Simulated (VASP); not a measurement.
# FeIF in VASP: settings compared, part 2 of 2

VASP 6.6.1. Earlier steps stand in the parts before.

## 3. Relaxation of cell and atoms, PBEsol

This run uses another cell than the first one.

INCAR

```
PREC = Accurate
ENCUT = 700
EDIFF = 1E-7
ISMEAR = -1
SIGMA = 0.02
LREAL = False
LASPH = True
NELM = 120
ALGO = Normal
ISIF = 3
LWAVE = False
LCHARG = False
LDIPOL = True
IDIPOL = 3
DIPOL = 0.5 0.5 0.305
GGA = PS
IBRION = 2
NSW = 80
EDIFFG = -0.005
GGA_COMPAT = False
NELMIN = 4
NELMDL = -8
LATTICE_CONSTRAINTS = .TRUE. .TRUE. .FALSE.
```

KPOINTS

```
regular mesh
0
Gamma
  12 12 1
```

POSCAR

```
FeIF
1.0
    3.5181735100      0.0000000000      0.0000000000
   -1.7590867550      3.0468276346      0.0000000000
    0.0000000000      0.0000000000     29.5474322416
Fe F I
1 1 1
Direct
    0.3333333333      0.6666666667      0.3058222024
    0.6666666667      0.3333333333      0.3480837514
    0.6666666667      0.3333333333      0.2598790336
```

Potentials or basis: VASP PAW PBE potentials, release 64 (Fe, F, I).

Launch:

```console
$ cat potpaw_PBE.64/Fe/POTCAR potpaw_PBE.64/F/POTCAR potpaw_PBE.64/I/POTCAR > POTCAR
$ mpirun -np 1 vasp_std > vasp.out
```

Run time: 13 min. Hardware: 1 thread of AMD EPYC 9R45 (Zen 5), shared host; peak memory 0.66 GiB.

Results (log left out):

```yaml
Free_energy: -12.9189 eV
Relaxed_cell: a = 3.452 Å, b = 3.452 Å, c = 29.547 Å, α = 90.00°, β = 90.00°, γ = 120.00°
Space_group_after_relaxing_to_0.1_Å: P3m1 (No. 156)
Energy_gained_by_relaxing: 11.5 meV/atom
Ionic_steps: 11
Band_gap_on_the_k_mesh: 0.41 eV (least direct gap 0.49 eV)
```

Step by step:
```tsv
step	energy change (eV)	largest force (eV/Å)	pressure (GPa)	volume (Å³)
1	0.0000	0.5068	-0.67	316.73
2	-0.0289	0.3467	0.22	302.16
3	-0.0330	0.1880	-0.04	305.81
4	-0.0330	0.1970	-0.02	305.60
5	-0.0345	0.0361	0.00	304.75
6	-0.0346	0.0050	0.01	304.56
7	-0.0346	0.0082	0.00	304.60
8	-0.0346	0.0061	0.00	304.58
9	-0.0346	0.0084	-0.01	304.85
10	-0.0346	0.0084	-0.01	304.85
11	-0.0346	0.0017	-0.01	304.88
```

Final structure:
```cif
data_structure
_symmetry_space_group_name_H-M 'P 1'
_symmetry_Int_Tables_number 1
_cell_length_a 3.4518
_cell_length_b 3.4518
_cell_length_c 29.5474
_cell_angle_alpha 90.000
_cell_angle_beta 90.000
_cell_angle_gamma 120.000
_cell_volume 304.88
loop_
_atom_site_label
_atom_site_type_symbol
_atom_site_fract_x
_atom_site_fract_y
_atom_site_fract_z
_atom_site_occupancy
Fe1 Fe 0.33333 0.66667 0.30592 1
F1 F 0.66667 0.33333 0.34744 1
I1 I 0.66667 0.33333 0.26042 1
```

Levels at points of the mesh, in eV from the valence-band top:
| k point | band 9 | band 10 | band 11 | band 12 | band 13 | band 14 |
| --- | --- | --- | --- | --- | --- | --- |
| (0.00, 0.00, 0.00) | -0.56 | -0.30 | -0.30 | 1.57 | 1.57 | 2.82 |
| (0.50, 0.00, 0.00) | -1.11 | -0.17 | -0.07 | 0.52 | 1.05 | 3.48 |

Caveat: the relaxation moved the vacuum too, so the length across it says nothing of the material; the PAW data sets were made with another functional, which shifts forces and pressure a little; spin-orbit coupling is left out, which moves the levels of the heavy elements; the run has no spin polarisation.

## 4. Relaxation of cell and atoms, LDA

This run uses another cell than the first one.

INCAR

```
SYSTEM = FeIF
PREC = Accurate
ENCUT = 700
EDIFF = 1E-7
ISMEAR = -1
SIGMA = 0.02
LREAL = .FALSE.
LASPH = .TRUE.
NELM = 120
ALGO = Normal
ISIF = 3
LWAVE = .FALSE.
LCHARG = .FALSE.
LDIPOL = .TRUE.
IDIPOL = 3
DIPOL = 0.5 0.5 0.305
IBRION = 2
NSW = 80
EDIFFG = -0.005
GGA_COMPAT = .FALSE.
NELMIN = 4
NELMDL = -8
LATTICE_CONSTRAINTS = .TRUE. .TRUE. .FALSE.
```

KPOINTS

```
Automatic mesh
0
G
  12 12 1
  0 0 0
```

POSCAR is that of step 3.

Potentials or basis: VASP PAW LDA potentials, release 64 (Fe, F, I).

Launch:

```console
$ cat potpaw_LDA.64/Fe/POTCAR potpaw_LDA.64/F/POTCAR potpaw_LDA.64/I/POTCAR > POTCAR
$ mpirun -np 1 vasp_std > vasp.out
```

Run time: 12 min. Hardware: 1 thread of AMD EPYC 9R45 (Zen 5), shared host; peak memory 0.52 GiB.

It converged, with:

- Free energy: -13.8741 eV
- Relaxed cell: a = 3.410 Å, b = 3.410 Å, c = 29.547 Å, α = 90.00°, β = 90.00°, γ = 120.00°
- Space group after relaxing (to 0.1 Å): P3m1 (No. 156)
- Energy gained by relaxing: 34.6 meV/atom
- Ionic steps: 11
- Largest force after relaxing: 0.004 eV/Å
- Band gap on the k mesh: 0.38 eV (least direct gap 0.47 eV)

Forces in eV/Å, atoms in the order of the input:
```
Fe   0.000  0.000 -0.004
F    0.000  0.000  0.002
I    0.000  0.000  0.003
```

The path:
```tsv
step	energy change (eV)	largest force (eV/Å)	pressure (GPa)	volume (Å³)
1	0.0000	0.8876	-1.16	316.73
2	-0.0839	0.6705	0.45	292.31
3	-0.0979	0.3659	-0.06	298.58
4	-0.1035	0.0625	-0.02	297.41
5	-0.1036	0.0385	-0.02	297.19
6	-0.1036	0.0356	-0.02	297.22
7	-0.1037	0.0115	0.00	297.32
8	-0.1037	0.0061	0.00	297.36
9	-0.1037	0.0179	0.01	297.43
10	-0.1037	0.0077	0.00	297.38
11	-0.1037	0.0042	-0.01	297.61
```

Final structure:
```
Fe F I
1.0
     3.41036    0.00000    0.00000
    -1.70518    2.95345    0.00000
     0.00000    0.00000   29.54743
Fe F I
1 1 1
Cartesian
  0.0000 1.9690 9.0451
  1.7052 0.9845 10.2459
  1.7052 0.9845 7.7091
```

Levels at points of the mesh, in eV from the valence-band top:
| k point | band 9 | band 10 | band 11 | band 12 | band 13 | band 14 |
| --- | --- | --- | --- | --- | --- | --- |
| (0.00, 0.00, 0.00) | -0.58 | -0.32 | -0.32 | 1.65 | 1.65 | 2.77 |
| (0.50, 0.00, 0.00) | -1.17 | -0.16 | -0.09 | 0.52 | 1.09 | 3.45 |

Caveat: the relaxation moved the vacuum too, so the length across it says nothing of the material; spin-orbit coupling is left out, which moves the levels of the heavy elements; the run has no spin polarisation. Spin polarisation is off, so any magnetic state and its effect on volume and gap are missing.

## 5. Single point, PBE, non-collinear spin, zero start, spin-orbit coupling

This run uses another cell than the first one.

INCAR

```
ALGO     = Normal         # electronic algorithm
DIPOL    = 0.5 0.5 0.305
EDIFF    = 1E-6           # SCF threshold, eV
ENCUT    = 520            # plane-wave cutoff, eV
GGA      = PE             # functional
GGA_COMPAT= F            
IDIPOL   = 3            
ISIF     = 2              # what is computed and relaxed
ISMEAR   = -1             # smearing method
LASPH    = T              # aspherical terms in the spheres
LCHARG   = F              # write CHGCAR
LDIPOL   = T            
LMAXMIX  = 4              # l up to which the mixer works
LORBIT   = 11             # projections on sites
LORBMOM  = T            
LREAL    = F              # projectors in reciprocal space
LSORBIT  = T              # spin-orbit coupling
LWAVE    = F              # write WAVECAR
MAGMOM   = 0 0 0 0 0 0 0 0 0 # initial moments
NBANDS   = 35             # bands
NELM     = 150            # most SCF steps
PREC     = Accurate       # precision mode
SIGMA    = 0.02           # smearing width, eV
```

KPOINTS

```
k-points
0
Gamma
  12 12 1
```

POSCAR

```
FeIF
1.0
    3.5056676748      0.0000000000      0.0000000000
   -1.7528338374      3.0359972636      0.0000000000
    0.0000000000      0.0000000000     29.5474322416
Fe F I
1 1 1
Direct
    0.3333333333      0.6666666667      0.3065922849
    0.6666666667      0.3333333333      0.3478953568
    0.6666666667      0.3333333333      0.2592973457
```

Potentials or basis: VASP PAW PBE potentials, release 64 (Fe, F, I).

Launch:

```console
$ cat potpaw_PBE.64/Fe/POTCAR potpaw_PBE.64/F/POTCAR potpaw_PBE.64/I/POTCAR > POTCAR
$ mpirun -np 1 vasp_ncl > vasp.out
```

It took 40 min on 1 thread of AMD EPYC (Zen 3), shared host; peak memory 1.4 GiB.

Results (log left out):

```
Free energy                                           : -12.0144 eV
Largest force                                         : 0.304 eV/Å
Net moment                                            : 0.00 μB per cell
Valence electrons inside the program's atomic spheres : Fe 7.01; F 6.01; I 4.33
```

Forces in eV/Å, atoms in the order of the input:
```
Fe   0.000  0.000 -0.304
F    0.000  0.000  0.058
I    0.000  0.000  0.246
```

Moments on the atoms (μB; x, y, z):
```
Fe  0.00 0.00 0.00
F   0.00 0.00 0.00
I   0.00 0.00 0.00
```

## 6. Overview

```csv
task,level,potentials or basis,spin,cell,cutoff (eV),gap on the mesh (eV),relaxed volume (Å³/atom)
relaxation of cell and atoms,PBE,"VASP PAW PBE potentials, release 64 (Fe, F, I)",off,"relaxed from a = 2.943, b = 2.943, c = 18.000 Å, angles 90.0, 90.0, 120.0°, 3 atoms, atomic positions A",700,0.43,64.26
relaxation of cell and atoms,PBEsol,"VASP PAW PBE potentials, release 64 (Fe, F, I)",off,"relaxed from a = 3.518, b = 3.518, c = 29.547 Å, angles 90.0, 90.0, 120.0°, 3 atoms, atomic positions B",700,0.41,101.63
relaxation of cell and atoms,LDA,"VASP PAW LDA potentials, release 64 (Fe, F, I)",off,"relaxed from a = 3.518, b = 3.518, c = 29.547 Å, angles 90.0, 90.0, 120.0°, 3 atoms, atomic positions B",700,0.38,99.20
single point,PBE,"VASP PAW PBE potentials, release 64 (Fe, F, I)","non-collinear, zero start, SOC","a = 3.506, b = 3.506, c = 29.547 Å, angles 90.0, 90.0, 120.0°, 3 atoms, atomic positions C",520,-,-
```

Alike in all rows: k mesh 12 × 12 × 1; smearing fermi-dirac 0.02 eV.

Caveats: the relaxation moved the vacuum too, so the length across it says nothing of the material (at least some runs); spin-orbit coupling is left out, which moves the levels of the heavy elements (at least some runs); the volume moved by over 15 % at a fixed basis, so the end points are rough (at least some runs); the PAW data sets were made with another functional, which shifts forces and pressure a little (at least some runs).

Absolute energies hang on the potentials; compare differences alone.
